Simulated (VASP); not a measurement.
## TaMo2C3: single point with PBE

The system is TaMo2C3.

```
CELL_PARAMETERS angstrom
2.93862 0.00000 0.00000
-1.46931 2.54492 0.00000
0.00000 0.00000 15.55453
ATOMIC_POSITIONS crystal
Ta 0.00000 0.00000 0.00000
Ta 0.00000 0.00000 0.50000
Mo 0.33333 0.66667 0.66297
Mo 0.33333 0.66667 0.83703
Mo 0.66667 0.33333 0.16297
Mo 0.66667 0.33333 0.33703
C 0.66667 0.33333 0.91628
C 0.33333 0.66667 0.08372
C 0.66667 0.33333 0.75000
C 0.66667 0.33333 0.58372
C 0.33333 0.66667 0.41628
C 0.33333 0.66667 0.25000
```

```yaml
Program: VASP 6.6.1
Task: single point
Functional: PBE
Potentials_or_basis: VASP PAW PBE potentials, release 64 (Ta_pv, Mo_sv, C)
Cutoff: 600 eV
k_mesh: 12 × 12 × 2
Occupations: gaussian, width 0.1 eV
Spin: no spin polarisation
```

| Property | Result |
| --- | --- |
| Pressure | 39.3 GPa |
| Largest force | 0.038 eV/Å |
| Band gap on the k mesh | zero (bands 51 and 52 overlap by 2.12 eV) |

Forces on the atoms (eV/Å):
```
Ta   0.000  0.000  0.000
Ta   0.000  0.000  0.000
Mo   0.000  0.000  0.005
Mo   0.000  0.000 -0.005
Mo   0.000  0.000  0.005
Mo   0.000  0.000 -0.005
C    0.000  0.000 -0.038
C    0.000  0.000  0.038
C    0.000  0.000  0.000
C    0.000  0.000  0.038
C    0.000  0.000 -0.038
C    0.000  0.000  0.000
```

Stress tensor (GPa, compression positive):
```
39.24  0.00  0.00
 0.00 39.24  0.00
 0.00  0.00 39.38
```

Levels at points of the mesh, in eV from the Fermi level:
| k point | band 47 | band 48 | band 49 | band 50 | band 51 | band 52 | band 53 | band 54 | band 55 | band 56 |
| --- | --- | --- | --- | --- | --- | --- | --- | --- | --- | --- |
| (0.00, 0.00, 0.00) | -1.85 | -1.85 | -0.82 | -0.82 | -0.44 | -0.44 | -0.14 | -0.14 | 0.26 | 0.26 |
| (0.50, 0.00, 0.00) | -2.24 | -1.81 | -1.55 | -0.47 | 0.11 | 1.25 | 1.54 | 1.71 | 1.90 | 1.95 |
| (0.00, 0.00, 0.50) | -1.42 | -1.42 | -1.42 | -1.42 | -0.13 | -0.13 | -0.06 | -0.06 | -0.06 | -0.06 |
| (0.50, 0.00, 0.50) | -2.33 | -2.33 | -1.11 | -1.11 | 0.80 | 0.80 | 1.66 | 1.66 | 1.90 | 1.90 |

Wall time 8.4 min on 1 thread of Oxide Virtual Turin-like Processor, on a shared host, peak memory 0.39 GiB.

Caveat: the cell stands under pressure; spin-orbit coupling is left out, which moves the levels of the heavy elements.
